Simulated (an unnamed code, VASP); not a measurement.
One calculation of CdO, two programs

The input INCAR:

```
SYSTEM = CdO
PREC = Accurate ; ENCUT = 600
EDIFF = 1E-6 ; ISMEAR = -1
SIGMA = 0.05 ; LREAL = .FALSE.
LASPH = .TRUE. ; NELM = 120
ALGO = Normal ; ISIF = 2
LWAVE = .FALSE. ; LCHARG = .FALSE.
GGA = PE ; IVDW = 13
NBANDS = 16 ; GGA_COMPAT = .FALSE.
```

File KPOINTS:

```
regular mesh
0
G
  10 10 10
  0 0 0
```

File POSCAR:

```
CdO
1.0
    0.0000000000      2.3495000000      2.3495000000
    2.3495000000      0.0000000000      2.3495000000
    2.3495000000      2.3495000000      0.0000000000
Cd O
1 1
Direct
    0.0000000000      0.0000000000      0.0000000000
    0.5000000000      0.5000000000      0.5000000000
```

The input input.yaml:

```yaml
crystal:
  lattice:
    - [0.0, 2.3495, 2.3495]
    - [2.3495, 0.0, 2.3495]
    - [2.3495, 2.3495, 0.0]
  atoms:
    - { symbol: Cd, position: [0.0, 0.0, 0.0] }
    - { symbol: O, position: [0.5, 0.5, 0.5] }
hamiltonian:
  xc: pbe
  pseudopotentials: { kind: paw }
  dispersion: d4
kpoints:
  mp_grid: { grid: [10, 10, 10] }
scf:
  occupations: { method: fermi_dirac, width: 0.05 }
output:
  forces: true
  stress: true
  eigenvalues: true
```

Alike in both runs: task single point; functional PBE; dispersion D4; k mesh 10 × 10 × 10; occupations fermi-dirac, width 0.05 eV; no spin polarisation.

|  | VASP | unnamed code |
| --- | --- | --- |
| version | VASP 6.6.1 | unnamed code |
| potentials or method | VASP PAW PBE potentials, release 64 (Cd, O) | unnamed-code PAW |
| plane-wave cutoff (eV) | 600 | 420 |
| valence electrons in the cell | 18 | 26 |

VASP gave:

```
gap on the k mesh at the Fermi level (eV) : none
pressure (GPa)                            : 3.8
```

Q: Which values does the unnamed code return?

A: gap on the k mesh at the Fermi level (eV): none; pressure (GPa): 2.5.

A gap of «none» marks a metal or a gap that the smearing closes. VASP's potentials hold 18 valence electrons a cell and the unnamed code's 26, so a difference there can come from the potentials and not from the codes.

How long it took:

|  | VASP | unnamed code |
| --- | --- | --- |
| wall time | not given | 0.86 s |
| run on | 1 core | 2 threads |
| processor | Intel Xeon 6975P-C (Granite Rapids) | Arm Neoverse V1 |
| launch command | `mpirun -np 1 vasp_std > vasp.out` | `dft run input.yaml --threads 2 --pin off --max-ram 5120MiB --backend cpu --events-out ev --progress --plain --runs-dir out` |

Each run was timed once on a host shared with other jobs, which can slow it. A time includes anything else that the run computed. The unnamed code was a development build. These times show the scale of the cost.
